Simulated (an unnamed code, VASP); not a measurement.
**Two plane-wave programs on Na**

INCAR

```
ALGO     = Normal         # electronic algorithm
EDIFF    = 1E-6           # SCF threshold, eV
ENCUT    = 520            # plane-wave cutoff, eV
GGA      = PS             # functional
ISIF     = 2              # what is computed and relaxed
ISMEAR   = 0              # smearing method
LASPH    = True           # aspherical terms in the spheres
LCHARG   = False          # write CHGCAR
LREAL    = False          # projectors in reciprocal space
LWAVE    = False          # write WAVECAR
NBANDS   = 10             # bands
NELM     = 100            # most SCF steps
PREC     = Accurate       # precision mode
SIGMA    = 0.15           # smearing width, eV
```

KPOINTS

```
k-points
0
Gamma
  16 16 16
```

The input POSCAR:

```
Na
1.0
   -2.2233750000      2.2233750000      2.2233750000
    2.2233750000     -2.2233750000      2.2233750000
    2.2233750000      2.2233750000     -2.2233750000
Na
1
Direct
    0.0000000000      0.0000000000      0.0000000000
```

Input for the unnamed code:

```yaml
crystal:
  lattice:
    - [-2.223375, 2.223375, 2.223375]
    - [2.223375, -2.223375, 2.223375]
    - [2.223375, 2.223375, -2.223375]
  atoms:
    - { symbol: Na, position: [0.0, 0.0, 0.0] }
basis:
  ecutwfc: 420
kpoints:
  mp_grid: { grid: [16, 16, 16] }
hamiltonian:
  xc: pbesol
scf:
  occupations: { method: gaussian, width: 0.15 }
output:
  forces: true
  stress: true
  eigenvalues: true
```

Change from the starting cell: strain +0.050 along x and y, +0.050 along z, atoms carried along.

Alike in both runs: task single point; functional PBEsol; k mesh 16 × 16 × 16; occupations gaussian, width 0.15 eV; no spin polarisation.

```csv
,VASP,unnamed code
version,VASP 6.6.1,unnamed code
potentials or method,"VASP PAW PBE potentials, release 64 (Na_pv)","scalar-relativistic, plane waves, PAW"
plane-wave cutoff (eV),520,420
valence electrons in the cell,7,9
```

```csv
,VASP,unnamed code,unnamed code less VASP
gap on the k mesh at the Fermi level (eV),none,none,-
pressure (GPa),-1.1,-1.1,0.00
```

VASP's potentials were made for PBE, not for PBEsol. A gap of «none» marks a metal or a gap that the smearing closes. With one functional, cell and mesh, what is left measures potentials, basis and numerics. VASP's potentials hold 7 valence electrons a cell and the unnamed code's 9, so a difference there can come from the potentials and not from the codes.
